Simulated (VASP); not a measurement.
# Zn5O (P6mm) in VASP: further runs

Zn5O is run at these levels: PBE; tasks: single point, relaxation of cell and atoms.

Program: VASP 6.6.1. These are calculated values, not measurements. Logs are shortened: lines on timing, memory, paths and dates and some standing lists are left out, and cuts for length are marked.

### 1 The cell of the first run

Symmetry: P6mm, No. 183, hexagonal system. The conventional cell has a = 4.053 Å, b = 4.053 Å, c = 6.217 Å, α = 90.00°, β = 90.00°, γ = 120.00°. Within 2.0 Å of Zn (site symmetry 6mm) lie 1 O at 1.49 Å. Zn (site symmetry 2mm) has 6 Zn at 2.03 to 2.28 Å within 2.7 Å. Zn (site symmetry 6mm) has 1 O at 1.72 Å within 2.3 Å. Within 2.0 Å of O (site symmetry 6mm) lie 2 Zn at 1.49 to 1.72 Å.

The cell was generated, and may not be a known phase.

### 2 Single point, PBE

File INCAR:

```
SYSTEM = Zn5O
PREC = Accurate ; ENCUT = 520
EDIFF = 1E-6 ; ISMEAR = 0
SIGMA = 0.1 ; LREAL = .FALSE.
LASPH = .TRUE. ; NELM = 60
ALGO = Normal ; ISIF = 2
LWAVE = .FALSE. ; LCHARG = .TRUE.
GGA = PE ; LELF = .TRUE.
LVHAR = .TRUE. ; NBANDS = 42
```

File KPOINTS:

```
Automatic mesh
0
G
  6 6 4
  0 0 0
```

File POSCAR:

```
Zn5O
1.0
    4.0528827300      0.0000000000      0.0000000000
   -2.0264413600      3.5098994000      0.0000000000
    0.0000000000      0.0000000000      6.2172345100
Zn O
5 1
Direct
    0.0000000000      0.0000000000      0.8998528300
    0.5000000000      0.0000000000      0.7314196300
    0.0000000000      0.5000000000      0.7314196300
    0.5000000000      0.5000000000      0.7314196300
    0.0000000000      0.0000000000      0.4164575500
    0.0000000000      0.0000000000      0.1396592500
```

Potentials or basis: VASP PAW PBE potentials, release 64 (Zn, O).

On the command line:

```bash
$ cat potpaw_PBE.64/Zn/POTCAR potpaw_PBE.64/O/POTCAR > POTCAR
$ mpirun -np 1 vasp_std > vasp.out
```

OUTCAR:

```text
SYSTEM = Zn5O
   PREC = Accurate
   ENCUT = 520
   EDIFF = 1E-6
   ISMEAR = 0
   LREAL = .FALSE.
   LASPH = .TRUE.
   NELM = 60
   ISIF = 2
   GGA = PE

 ion  position               nearest neighbor table
   1  0.000  0.000  0.900-   6 1.49   3 2.28   3 2.28   2 2.28   2 2.28   4 2.28   4 2.28   5 3.01

   2  0.500  0.000  0.731-   4 2.03   4 2.03   3 2.03   3 2.03   1 2.28   1 2.28   5 2.82   5 2.82

   3  0.000  0.500  0.731-   4 2.03   4 2.03   2 2.03   2 2.03   1 2.28   1 2.28   5 2.82   5 2.82

   4  0.500  0.500  0.731-   2 2.03   2 2.03   3 2.03   3 2.03   1 2.28   1 2.28   5 2.82   5 2.82

   5  0.000  0.000  0.416-   6 1.72   3 2.82   3 2.82   2 2.82   2 2.82   4 2.82   4 2.82   1 3.01

   6  0.000  0.000  0.140-   1 1.49   5 1.72

  LATTYP: Found a hexagonal cell.
 ALAT       =     4.0528827300
 C/A-ratio  =     1.5340277339

  Lattice vectors:

 A1 = (   4.0528827300,   0.0000000000,   0.0000000000)
 A2 = (  -2.0264413600,   3.5098994000,   0.0000000000)
 A3 = (   0.0000000000,   0.0000000000,   6.2172345100)

Analysis of symmetry for initial positions (statically):
=====================================================================
 Subroutine PRICEL returns:
 Original cell was already a primitive cell.

 Routine SETGRP: Setting up the symmetry group for a
 hexagonal supercell.

 Subroutine GETGRP returns: Found 12 space group operations
 (whereof 12 operations were pure point group operations)
 out of a pool of 24 trial point group operations.

The static configuration has the point symmetry C_6v.

Analysis of symmetry for dynamics (positions and initial velocities):
=====================================================================
 Subroutine PRICEL returns:
 Original cell was already a primitive cell.

 Routine SETGRP: Setting up the symmetry group for a
 hexagonal supercell.

 Subroutine GETGRP returns: Found 12 space group operations
 (whereof 12 operations were pure point group operations)
 out of a pool of 24 trial point group operations.

The dynamic configuration has the point symmetry C_6v.

 Subroutine INISYM returns: Found 12 space group operations
 (whereof 12 operations are pure point group operations),
 and found     1 'primitive' translations

----------------------------------------------------------------------------------------

                                     Primitive cell

  volume of cell :      88.4415

  direct lattice vectors                    reciprocal lattice vectors
     4.052882730  0.000000000  0.000000000     0.246737956  0.142454225  0.000000000
    -2.026441360  3.509899400  0.000000000     0.000000000  0.284908451  0.000000000
     0.000000000  0.000000000  6.217234510     0.000000000  0.000000000  0.160843217

  length of vectors
     4.052882730  4.052882725  6.217234510     0.284908450  0.284908451  0.160843217

  position of ions in fractional coordinates (direct lattice)
     0.000000000  0.000000000  0.899852830
     0.500000000  0.000000000  0.731419630
     0.000000000  0.500000000  0.731419630
     0.500000000  0.500000000  0.731419630
     0.000000000  0.000000000  0.416457550
     0.000000000  0.000000000  0.139659250

  ion indices of the primitive-cell ions
   primitive index   ion index
                 1           1
                 2           2
                 3           3
                 4           4
                 5           5
                 6           6

----------------------------------------------------------------------------------------

 KPOINTS: Automatic mesh

Automatic generation of k-mesh.
 Grid dimensions read from file:
 generate k-points for:    6    6    4

 Generating k-lattice:

  Cartesian coordinates                     Fractional coordinates (reciprocal lattice)
     0.041122993  0.023742371  0.000000000     0.166666667 -0.000000000  0.000000000
     0.000000000  0.047484742  0.000000000     0.000000000  0.166666667  0.000000000
     0.000000000  0.000000000  0.040210804     0.000000000  0.000000000  0.250000000

  Length of vectors
     0.047484742  0.047484742  0.040210804

  Shift w.r.t. Gamma in fractional coordinates (k-lattice)
     0.000000000  0.000000000  0.000000000

 Subroutine IBZKPT returns following result:
 ===========================================

 Found     21 irreducible k-points:

 Following reciprocal coordinates:
            Coordinates               Weight
  0.000000  0.000000  0.000000      1.000000
  0.166667 -0.000000  0.000000      6.000000
  0.333333 -0.000000  0.000000      6.000000
  0.500000 -0.000000  0.000000      3.000000
  0.166667  0.166667  0.000000      6.000000
  0.333333  0.166667  0.000000     12.000000
[... 13 lines left out ...]
  0.333333  0.166667  0.500000     12.000000
  0.333333  0.333333  0.500000      2.000000
   k-points           NKPTS =     21   k-points in BZ     NKDIM =     21   number of bands    NBANDS=     42
   number of dos      NEDOS =    301   number of ions     NIONS =      6
   total plane-waves  NPLWV =  43200
   dimension x,y,z NGX =    30 NGY =   30 NGZ =   48
   dimension x,y,z NGXF=    60 NGYF=   60 NGZF=   96
   ions per type =               5   1
   NGX,Y,Z   is equivalent  to a cutoff of  12.31, 12.31, 12.83 a.u.
   NGXF,Y,Z  is equivalent  to a cutoff of  24.61, 24.61, 25.67 a.u.
 SYSTEM =  Zn5O
   PREC   = accura    normal or accurate (medium, high low for compatibility)
   ISTART =      0    job   : 0-new  1-cont  2-samecut
   ICHARG =      2    charge: 1-file 2-atom 10-const
   ISPIN  =      1    spin polarized calculation?
   LNONCOLLINEAR =      F non collinear calculations
   LSORBIT =      F    spin-orbit coupling
   LASPH  =      T    aspherical Exc in radial PAW
   ENCUT  =  520.0 eV  38.22 Ry    6.18 a.u.   7.54  7.54 11.56*2*pi/ulx,y,z
   NELM   =     60;   NELMIN=  2; NELMDL= -5     # of ELM steps
   EDIFF  = 0.1E-05   stopping-criterion for ELM
   LREAL  =      F    real-space projection
   EDIFFG = 0.1E-04   stopping-criterion for IOM
   NSW    =      0    number of steps for IOM
   IBRION =     -1    ionic relax: 0-MD 1-quasi-New 2-CG
   NFREE  =      0    steps in history (QN), initial steepest desc. (CG)
   ISIF   =      2    stress and relaxation
   ISYM   =      2    0-nonsym 1-usesym 2-fastsym
   POTIM  = 0.5000    time-step for ionic-motion
   TEBEG  =    0.0;   TEEND  =   0.0 temperature during run
   PSTRESS=    0.0 pullay stress
   NELECT =      66.0000    total number of electrons
   NUPDOWN=      -1.0000    fix difference up-down
   EMIN   =  10.00;   EMAX   =-10.00  energy-range for DOS
   EFERMI =   0.00;   METHOD = LEGACY
   ISMEAR =     0;   SIGMA  =   0.10  broadening in eV -4-tet -1-fermi 0-gaus
   EFERMI_NEDOS =   21; number of points for ismear=-14 and -15
   IALGO  =     38    algorithm
   IMIX   =      4    mixing-type and parameters
     AMIX     =   0.40;   BMIX     =  1.00
     AMIX_MAG =   1.60;   BMIX_MAG =  1.00
  volume/ion in A,a.u.               =      14.74        99.47
  Fermi-wavevector in a.u.,A,eV,Ry     =   1.484924  2.806099 30.000827  2.204999
  Thomas-Fermi vector in A             =   2.598400
   LORBIT       =      0    0 simple, 1 ext, 2 COOP (PROOUT), +10 PAW based schemes
   GGA     = PE    functional components
   LHFCALC =     F    Hartree Fock is set to
   AEXX    =    0.0000 exact exchange contribution
   IVDW    =     0    specifies the selected vdW correction
   LEPSILON=     F    determine dielectric tensor
   LRPA    =     F    only Hartree local field effects (RPA)
 non-spin polarized calculation
 Gauss-broadening in eV      SIGMA  =   0.10
  energy-cutoff  :      520.00
  volume of cell :       88.44
 maximum number of plane-waves:      2405
   NGX = 15   NGY = 15   NGZ = 23

 number of electron      66.0000081 magnetization

 Free energy of the ion-electron system (eV)
  ---------------------------------------------------
  ext. energy  EPLUGINS =         0.00000000
  ---------------------------------------------------
  free energy    TOTEN  =        -1.67152249 eV

  energy without entropy =       -1.66644912  energy(sigma->0) =       -1.66898581

 E-fermi :   2.3265     XC(G=0): -10.4172

 val. band max:        2.1966460800   @ k =   0.3333  -0.0000   0.5000
 cond. band min:       2.3452383168   @ k =   0.5000  -0.0000   0.5000
 fundamental gap:      0.1485922368
 Fermi energy:         2.3264897182

 k-point     1 :       0.0000    0.0000    0.0000
  band No.  band energies     occupation
      1     -17.3151      2.00000
      2     -10.4574      2.00000
      3      -9.1432      2.00000
      4      -8.6713      2.00000
      5      -8.6713      2.00000
      6      -8.0952      2.00000
[... 34 lines left out ...]
     41      10.5609      0.00000
     42      10.5609      0.00000

 k-point     2 :       0.1667   -0.0000    0.0000
  band No.  band energies     occupation
      1     -17.3049      2.00000
      2     -10.1524      2.00000
      3      -8.9553      2.00000
      4      -8.6143      2.00000
      5      -8.4809      2.00000
      6      -8.0017      2.00000
[... 34 lines left out ...]
     41      10.2559      0.00000
     42      11.9162      0.00000

 k-point     3 :       0.3333   -0.0000    0.0000
  band No.  band energies     occupation
      1     -17.2844      2.00000
      2      -9.4467      2.00000
      3      -8.5540      2.00000
      4      -8.2344      2.00000
      5      -7.9608      2.00000
      6      -7.8201      2.00000
[... 34 lines left out ...]
     41      11.3316      0.00000
     42      12.4790      0.00000

 k-point     4 :       0.5000   -0.0000    0.0000
  band No.  band energies     occupation
      1     -17.2741      2.00000
      2      -9.1036      2.00000
      3      -8.2367      2.00000
      4      -7.7878      2.00000
      5      -7.5770      2.00000
      6      -7.5478      2.00000
[... 709 lines left out ...]
     41      11.3940      0.00000
     42      12.0035      0.00000

 k-point    20 :       0.3333    0.1667    0.5000
  band No.  band energies     occupation
      1     -17.2650      2.00000
      2      -8.9360      2.00000
      3      -8.2887      2.00000
      4      -8.1588      2.00000
      5      -7.8427      2.00000
      6      -7.6485      2.00000
[... 34 lines left out ...]
     41      11.2559      0.00000
     42      11.8943      0.00000

 k-point    21 :       0.3333    0.3333    0.5000
  band No.  band energies     occupation
      1     -17.2602      2.00000
      2      -8.1010      2.00000
      3      -8.1010      2.00000
      4      -8.0012      2.00000
      5      -7.9764      2.00000
      6      -7.7715      2.00000
[... 34 lines left out ...]
     41      11.6383      0.00000
     42      11.6383      0.00000

------------------------ aborting loop because EDIFF is reached ----------------------------------------

  FORCE on cell =-STRESS in cart. coord.  units (eV):
  Direction    XX          YY          ZZ          XY          YZ          ZX
  --------------------------------------------------------------------------------------
  -------------------------------------------------------------------------------------
  Total       42.9319863     42.9319862     32.9161130      0.0000001     -0.0000000      0.0000000
  in kB      777.7421005    777.7420993    596.2977512      0.0000011     -0.0000000      0.0000000
  external PRESSURE =     717.2606503 kB  Pullay stress =       0.0000000 kB

 VOLUME and BASIS-vectors are now :
 -----------------------------------------------------------------------------
  energy-cutoff  :      520.00
  volume of cell :       88.44
      direct lattice vectors                 reciprocal lattice vectors
     4.052882730  0.000000000  0.000000000     0.246737956  0.142454225  0.000000000
    -2.026441360  3.509899400  0.000000000     0.000000000  0.284908451  0.000000000
     0.000000000  0.000000000  6.217234510     0.000000000  0.000000000  0.160843217

 POSITION                                       TOTAL-FORCE (eV/Angst)
 -----------------------------------------------------------------------------------
      0.00000      0.00000      5.59460        -0.000000     -0.000000     -9.202007
      2.02644      0.00000      4.54741         0.000000      0.000000     -1.983977
     -1.01322      1.75495      4.54741         0.000000      0.000000     -1.983977
      1.01322      1.75495      4.54741         0.000000      0.000000     -1.983977
      0.00000      0.00000      2.58921         0.000000      0.000000      2.078999
      0.00000      0.00000      0.86829         0.000000      0.000000     13.074940
 -----------------------------------------------------------------------------------
    total drift:                               -0.000001     -0.000002      0.007335

  FREE ENERGIE OF THE ION-ELECTRON SYSTEM (eV)
  ---------------------------------------------------
  free  energy   TOTEN  =        -1.6715224919 eV

  energy  without entropy=       -1.6664491242  energy(sigma->0) =       -1.66898581
```

Wall time 45 s (1 thread of Intel Xeon 6975P-C (Granite Rapids), shared host); peak memory 0.22 GiB.

What came out:

```yaml
Free_energy: -1.6715 eV
Pressure: 71.7 GPa
Largest_force: 13.075 eV/Å
Band_gap_on_the_k_mesh: zero (bands 33 and 34 overlap by 1.00 eV)
```

Forces on the atoms (eV/Å):
```
Zn   0.000  0.000 -9.202
Zn   0.000  0.000 -1.984
Zn   0.000  0.000 -1.984
Zn   0.000  0.000 -1.984
Zn   0.000  0.000  2.079
O    0.000  0.000 13.075
```

Levels at points of the mesh, in eV from the Fermi level:
```csv
k point,band 31,band 32,band 33,band 34,band 35,band 36
"(0.00, 0.00, 0.00)",-1.23,-1.02,0.79,0.79,1.91,4.62
"(0.50, 0.00, 0.00)",-2.50,-1.41,-1.13,0.41,1.01,4.06
"(0.00, 0.00, 0.50)",-2.78,-1.01,0.21,0.21,4.20,5.01
"(0.50, 0.00, 0.50)",-2.88,-1.37,-0.61,-0.21,0.02,4.76
```

Caveat: the stress differs along the axes, from 60 to 78 GPa; forces of over 1 eV/Å act on the atoms, so gaps and moduli don't describe the material at rest.

(Continued in part 2 of 2.)

The gap in the log of VASP goes by the Fermi energy; the results here count the filled bands.